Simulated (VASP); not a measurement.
# Yb (Fd-3m) in VASP: a series of runs

The runs below take Yb through single point, with PBE.

Program: VASP 6.6.1. These are calculated values, not measurements. Logs are shortened: lines on timing, memory, paths and dates and some standing lists are left out, and cuts for length are marked.

## 1. The cell of the first run

It takes space group Fd-3m (No. 227, cubic). Conventional cell: a = 8.748 Å, b = 8.748 Å, c = 8.748 Å, α = 90.00°, β = 90.00°, γ = 90.00°. Within 5.0 Å of Yb (site symmetry -43m) lie 4 Yb at 3.79 Å.

This isn't the form of Yb at room conditions, which is fcc.

## 2. Single point, PBE

The input, INCAR:

```
SYSTEM = Yb
ALGO = Normal
EDIFF = 1E-7
ENCUT = 520
GGA = PE
ISIF = 2
ISMEAR = -1
LASPH = .True.
LCHARG = .False.
LREAL = .False.
LWAVE = .False.
NBANDS = 31
NELM = 80
PREC = Accurate
SIGMA = 0.06122561905347299
```

The input, KPOINTS:

```
k-points
0
Gamma
  11 11 11
  0 0 0
```

The input, POSCAR:

```
Yb
1.0
    0.0000000000      4.3737934706      4.3737934706
    4.3737934706      0.0000000000      4.3737934706
    4.3737934706      4.3737934706      0.0000000000
Yb
2
Direct
    0.0000000000      0.0000000000      0.0000000000
    0.2500000000      0.2500000000      0.2500000000
```

Potentials or basis: VASP PAW PBE potentials, release 64 (Yb).

Run with:

```console
$ cat potpaw_PBE.64/Yb/POTCAR > POTCAR
$ mpirun -np 1 vasp_std > vasp.out
```

OUTCAR:

```text
SYSTEM = Yb
   EDIFF = 1E-7
   ENCUT = 520
   GGA = PE
   ISIF = 2
   ISMEAR = -1
   LASPH = .True.
   LREAL = .False.
   NELM = 80
   PREC = Accurate

 ion  position               nearest neighbor table
   1  0.000  0.000  0.000-   2 3.79   2 3.79   2 3.79   2 3.79
   2  0.250  0.250  0.250-   1 3.79   1 3.79   1 3.79   1 3.79

  LATTYP: Found a face centered cubic cell.
 ALAT       =     8.7475869412

  Lattice vectors:

 A1 = (   0.0000000000,   4.3737934706,   4.3737934706)
 A2 = (   4.3737934706,   0.0000000000,   4.3737934706)
 A3 = (   4.3737934706,   4.3737934706,   0.0000000000)

Analysis of symmetry for initial positions (statically):
=====================================================================
 Subroutine PRICEL returns:
 Original cell was already a primitive cell.

 Routine SETGRP: Setting up the symmetry group for a
 face centered cubic supercell.

 Subroutine GETGRP returns: Found 48 space group operations
 (whereof 24 operations were pure point group operations)
 out of a pool of 48 trial point group operations.

The static configuration has the point symmetry T_d .
 The point group associated with its full space group is O_h .

Analysis of symmetry for dynamics (positions and initial velocities):
=====================================================================
 Subroutine PRICEL returns:
 Original cell was already a primitive cell.

 Routine SETGRP: Setting up the symmetry group for a
 face centered cubic supercell.

 Subroutine GETGRP returns: Found 48 space group operations
 (whereof 24 operations were pure point group operations)
 out of a pool of 48 trial point group operations.

The dynamic configuration has the point symmetry T_d .
 The point group associated with its full space group is O_h .

 Subroutine INISYM returns: Found 48 space group operations
 (whereof 24 operations are pure point group operations),
 and found     1 'primitive' translations

----------------------------------------------------------------------------------------

                                     Primitive cell

  volume of cell :     167.3419

  direct lattice vectors                    reciprocal lattice vectors
     0.000000000  4.373793471  4.373793471    -0.114317240  0.114317240  0.114317240
     4.373793471  0.000000000  4.373793471     0.114317240 -0.114317240  0.114317240
     4.373793471  4.373793471  0.000000000     0.114317240  0.114317240 -0.114317240

  length of vectors
     6.185478045  6.185478045  6.185478045     0.198003269  0.198003269  0.198003269

  position of ions in fractional coordinates (direct lattice)
     0.000000000  0.000000000  0.000000000
     0.250000000  0.250000000  0.250000000

  ion indices of the primitive-cell ions
   primitive index   ion index
                 1           1
                 2           2

----------------------------------------------------------------------------------------

 KPOINTS: k-points

Automatic generation of k-mesh.
 Grid dimensions read from file:
 generate k-points for:   11   11   11

 Generating k-lattice:

  Cartesian coordinates                     Fractional coordinates (reciprocal lattice)
    -0.010392476  0.010392476  0.010392476     0.090909091  0.000000000  0.000000000
     0.010392476 -0.010392476  0.010392476     0.000000000  0.090909091  0.000000000
     0.010392476  0.010392476 -0.010392476     0.000000000  0.000000000  0.090909091

  Length of vectors
     0.018000297  0.018000297  0.018000297

  Shift w.r.t. Gamma in fractional coordinates (k-lattice)
     0.000000000  0.000000000  0.000000000

 Subroutine IBZKPT returns following result:
 ===========================================

 Found     56 irreducible k-points:

 Following reciprocal coordinates:
            Coordinates               Weight
  0.000000  0.000000  0.000000      1.000000
  0.090909  0.000000  0.000000      8.000000
  0.181818  0.000000  0.000000      8.000000
  0.272727  0.000000  0.000000      8.000000
  0.363636  0.000000  0.000000      8.000000
  0.454545  0.000000  0.000000      8.000000
[... 16 lines left out ...]
 -0.272727  0.181818  0.000000     24.000000
 -0.181818  0.181818  0.000000     12.000000
 [... further k-points ...]
   k-points           NKPTS =     56   k-points in BZ     NKDIM =     56   number of bands    NBANDS=     31
   number of dos      NEDOS =    301   number of ions     NIONS =      2
   total plane-waves  NPLWV = 110592
   dimension x,y,z NGX =    48 NGY =   48 NGZ =   48
   dimension x,y,z NGXF=    96 NGYF=   96 NGZF=   96
   ions per type =               2
   NGX,Y,Z   is equivalent  to a cutoff of  12.90, 12.90, 12.90 a.u.
   NGXF,Y,Z  is equivalent  to a cutoff of  25.80, 25.80, 25.80 a.u.
 SYSTEM =  Yb
   PREC   = accura    normal or accurate (medium, high low for compatibility)
   ISTART =      0    job   : 0-new  1-cont  2-samecut
   ICHARG =      2    charge: 1-file 2-atom 10-const
   ISPIN  =      1    spin polarized calculation?
   LNONCOLLINEAR =      F non collinear calculations
   LSORBIT =      F    spin-orbit coupling
   LASPH  =      T    aspherical Exc in radial PAW
   ENCUT  =  520.0 eV  38.22 Ry    6.18 a.u.  11.50 11.50 11.50*2*pi/ulx,y,z
   NELM   =     80;   NELMIN=  2; NELMDL= -5     # of ELM steps
   EDIFF  = 0.1E-06   stopping-criterion for ELM
   LREAL  =      F    real-space projection
   EDIFFG = 0.1E-05   stopping-criterion for IOM
   NSW    =      0    number of steps for IOM
   IBRION =     -1    ionic relax: 0-MD 1-quasi-New 2-CG
   NFREE  =      0    steps in history (QN), initial steepest desc. (CG)
   ISIF   =      2    stress and relaxation
   ISYM   =      2    0-nonsym 1-usesym 2-fastsym
   POTIM  = 0.5000    time-step for ionic-motion
   TEBEG  =    0.0;   TEEND  =   0.0 temperature during run
   PSTRESS=    0.0 pullay stress
   NELECT =      48.0000    total number of electrons
   NUPDOWN=      -1.0000    fix difference up-down
   EMIN   =  10.00;   EMAX   =-10.00  energy-range for DOS
   EFERMI =   0.00;   METHOD = LEGACY
   ISMEAR =    -1;   SIGMA  =   0.06  broadening in eV -4-tet -1-fermi 0-gaus
   EFERMI_NEDOS =   21; number of points for ismear=-14 and -15
   IALGO  =     38    algorithm
   IMIX   =      4    mixing-type and parameters
     AMIX     =   0.40;   BMIX     =  1.00
     AMIX_MAG =   1.60;   BMIX_MAG =  1.00
  volume/ion in A,a.u.               =      83.67       564.64
  Fermi-wavevector in a.u.,A,eV,Ry     =   1.079660  2.040261 15.859842  1.165666
  Thomas-Fermi vector in A             =   2.215631
   LORBIT       =      0    0 simple, 1 ext, 2 COOP (PROOUT), +10 PAW based schemes
   GGA     = PE    functional components
   LHFCALC =     F    Hartree Fock is set to
   AEXX    =    0.0000 exact exchange contribution
   IVDW    =     0    specifies the selected vdW correction
   LEPSILON=     F    determine dielectric tensor
   LRPA    =     F    only Hartree local field effects (RPA)
 non-spin polarized calculation
  energy-cutoff  :      520.00
  volume of cell :      167.34
 maximum number of plane-waves:      4573
 NGX is ok and might be reduce to    48

 number of electron      47.9999976 magnetization

 Free energy of the ion-electron system (eV)
  ---------------------------------------------------
  ext. energy  EPLUGINS =         0.00000000
  ---------------------------------------------------
  free energy    TOTEN  =        -4.77697719 eV

  energy without entropy =       -4.72326538  energy(sigma->0) =       -4.75012129

 E-fermi :  -0.5356     XC(G=0):  -6.1613

 val. band max:       -0.5373792766   @ k =   0.2727   0.2727   0.0000
 cond. band min:      -0.5321243933   @ k =  -0.4545   0.3636   0.0000
 fundamental gap:      0.0052548832
 Fermi energy:        -0.5355884382

 k-point     1 :       0.0000    0.0000    0.0000
  band No.  band energies     occupation
      1     -52.8060      2.00000
      2     -52.7979      2.00000
      3     -25.2839      2.00000
      4     -25.2839      2.00000
      5     -25.2839      2.00000
      6     -25.2076      2.00000
[... 23 lines left out ...]
     30       1.2070      0.00000
     31       1.2070      0.00000

 k-point     2 :       0.0909    0.0000    0.0000
  band No.  band energies     occupation
      1     -52.8059      2.00000
      2     -52.7980      2.00000
      3     -25.2845      2.00000
      4     -25.2845      2.00000
      5     -25.2835      2.00000
      6     -25.2080      2.00000
[... 23 lines left out ...]
     30       1.2164      0.00000
     31       1.2164      0.00000

 k-point     3 :       0.1818    0.0000    0.0000
  band No.  band energies     occupation
      1     -52.8055      2.00000
      2     -52.7984      2.00000
      3     -25.2860      2.00000
      4     -25.2860      2.00000
      5     -25.2824      2.00000
      6     -25.2093      2.00000
[... 23 lines left out ...]
     30       1.2584      0.00000
     31       1.2584      0.00000

 k-point     4 :       0.2727    0.0000    0.0000
  band No.  band energies     occupation
      1     -52.8050      2.00000
      2     -52.7989      2.00000
      3     -25.2879      2.00000
      4     -25.2879      2.00000
      5     -25.2810      2.00000
      6     -25.2110      2.00000
[... 23 lines left out ...]
     30       1.3577      0.00000
     31       1.3577      0.00000

 k-point     5 :       0.3636    0.0000    0.0000
  band No.  band energies     occupation
      1     -52.8044      2.00000
      2     -52.7995      2.00000
      3     -25.2895      2.00000
      4     -25.2895      2.00000
      5     -25.2797      2.00000
      6     -25.2125      2.00000
[... 23 lines left out ...]
     30       1.5036      0.00000
     31       1.5036      0.00000
[... 542 lines left out ...]
     30       1.6544      0.00000
     31       1.7913      0.00000

 k-point    22 :      -0.3636    0.1818    0.0000
  band No.  band energies     occupation
      1     -52.8037      2.00000
      2     -52.8002      2.00000
      3     -25.2956      2.00000
      4     -25.2914      2.00000
      5     -25.2701      2.00000
      6     -25.2221      2.00000
[... 23 lines left out ...]
     30       1.5401      0.00000
     31       1.8931      0.00000

 k-point    23 :      -0.2727    0.1818    0.0000
  band No.  band energies     occupation
      1     -52.8042      2.00000
      2     -52.7996      2.00000
      3     -25.2943      2.00000
      4     -25.2897      2.00000
      5     -25.2732      2.00000
      6     -25.2189      2.00000
[... 23 lines left out ...]
     30       1.4088      0.00000
     31       1.7305      0.00000

 k-point    24 :      -0.1818    0.1818    0.0000
  band No.  band energies     occupation
      1     -52.8048      2.00000
      2     -52.7991      2.00000
      3     -25.2918      2.00000
      4     -25.2878      2.00000
      5     -25.2769      2.00000
      6     -25.2151      2.00000
[... 23 lines left out ...]
     30       1.3205      0.00000
     31       1.5010      0.00000

 [... further k-points ...]

------------------------ aborting loop because EDIFF is reached ----------------------------------------

  FORCE on cell =-STRESS in cart. coord.  units (eV):
  Direction    XX          YY          ZZ          XY          YZ          ZX
  --------------------------------------------------------------------------------------
  -------------------------------------------------------------------------------------
  Total       -0.1853758     -0.1853758     -0.1853758     -0.0000000     -0.0000000      0.0000000
  in kB       -1.7748380     -1.7748380     -1.7748380     -0.0000000     -0.0000000      0.0000000
  external PRESSURE =      -1.7748380 kB  Pullay stress =       0.0000000 kB

 VOLUME and BASIS-vectors are now :
 -----------------------------------------------------------------------------
  energy-cutoff  :      520.00
  volume of cell :      167.34
      direct lattice vectors                 reciprocal lattice vectors
     0.000000000  4.373793471  4.373793471    -0.114317240  0.114317240  0.114317240
     4.373793471  0.000000000  4.373793471     0.114317240 -0.114317240  0.114317240
     4.373793471  4.373793471  0.000000000     0.114317240  0.114317240 -0.114317240

 POSITION                                       TOTAL-FORCE (eV/Angst)
 -----------------------------------------------------------------------------------
      0.00000      0.00000      0.00000         0.000000      0.000000      0.000000
      2.18690      2.18690      2.18690        -0.000000     -0.000000     -0.000000
 -----------------------------------------------------------------------------------
    total drift:                               -0.000000      0.000000     -0.000000

  FREE ENERGIE OF THE ION-ELECTRON SYSTEM (eV)
  ---------------------------------------------------
  free  energy   TOTEN  =        -4.7769771928 eV

  energy  without entropy=       -4.7232653811  energy(sigma->0) =       -4.75012129
```

Run time: 9.7 min. Hardware: 1 thread of AMD EPYC 9R45 (Zen 5), shared host; peak memory 0.45 GiB.

What came out:

```
Free energy            : -4.7770 eV
Pressure               : -0.2 GPa
Band gap on the k mesh : zero (bands 24 and 25 overlap by 1.04 eV)
```

Caveat: spin-orbit coupling is left out, which moves the levels of the heavy elements.

## 3. Single point, PBE

The input, INCAR:

```
PREC = Accurate
ENCUT = 520
EDIFF = 1E-7
ISMEAR = -1
SIGMA = 0.06122561905347299
LREAL = False
LASPH = True
NELM = 80
ALGO = Normal
ISIF = 2
LWAVE = False
LCHARG = False
GGA = PE
NBANDS = 31
```

The input, KPOINTS:

```
Automatic mesh
0
Gamma
  11 11 11
```

POSCAR is that of step 2.

Potentials or basis: VASP PAW PBE potentials, release 64 (Yb).

Run with:

```console
$ cat potpaw_PBE.64/Yb/POTCAR > POTCAR
$ mpirun -np 1 vasp_std > vasp.out
```

It took 11 min on 1 thread of AMD EPYC 9R45 (Zen 5), shared host; peak memory 0.45 GiB.

Results (log left out):

```
Free energy            : -4.7770 eV
Pressure               : -0.2 GPa
Band gap on the k mesh : zero (bands 24 and 25 overlap by 1.04 eV)
```

Levels at points of the mesh, in eV from the Fermi level:
| k point | band 22 | band 23 | band 24 | band 25 | band 26 | band 27 |
| --- | --- | --- | --- | --- | --- | --- |
| (0.00, 0.00, 0.00) | -0.37 | -0.37 | 0.92 | 0.92 | 0.92 | 1.17 |

Caveat: spin-orbit coupling is left out, which moves the levels of the heavy elements. Spin polarisation is off, so any magnetic state and its effect on volume and gap are missing.

## 4. Single point, PBE

This run uses another cell than the first one, of 86.95 Å³/atom.

The input, INCAR:

```
SYSTEM = Yb
ALGO = Normal
EDIFF = 1E-7
ENCUT = 520
GGA = PE
ISIF = 2
ISMEAR = -1
LASPH = .TRUE.
LCHARG = .FALSE.
LREAL = .FALSE.
LWAVE = .FALSE.
NBANDS = 31
NELM = 100
PREC = Accurate
SIGMA = 0.06122561905347299
```

The input, KPOINTS:

```
k-points
0
G
  11 11 11
  0 0 0
```

The input, POSCAR:

```
Yb
1.0
    0.0000000000      4.4302357407      4.4302357407
    4.4302357407      0.0000000000      4.4302357407
    4.4302357407      4.4302357407      0.0000000000
Yb
2
Direct
    0.0000000000      0.0000000000      0.0000000000
    0.2500000000      0.2500000000      0.2500000000
```

Run with:

```console
$ cat potpaw_PBE.64/Yb/POTCAR > POTCAR
$ mpirun -np 1 vasp_std > vasp.out
```

It took 7.1 min on 1 thread of AMD EPYC 9R45 (Zen 5), shared host; peak memory 0.45 GiB.

It converged, with:

* Free energy: -4.7695 eV
* Pressure: -0.1 GPa
* Band gap on the k mesh: zero (bands 24 and 25 overlap by 1.01 eV)

Levels at points of the mesh, in eV from the Fermi level:
```tsv
k point	band 21	band 22	band 23	band 24	band 25	band 26	band 27	band 28
(0.00, 0.00, 0.00)	-0.37	-0.37	-0.37	0.90	0.90	0.90	1.18	1.18
```

Caveat: spin-orbit coupling is left out, which moves the levels of the heavy elements. Spin polarisation is off, so any magnetic state and its effect on volume and gap are missing.
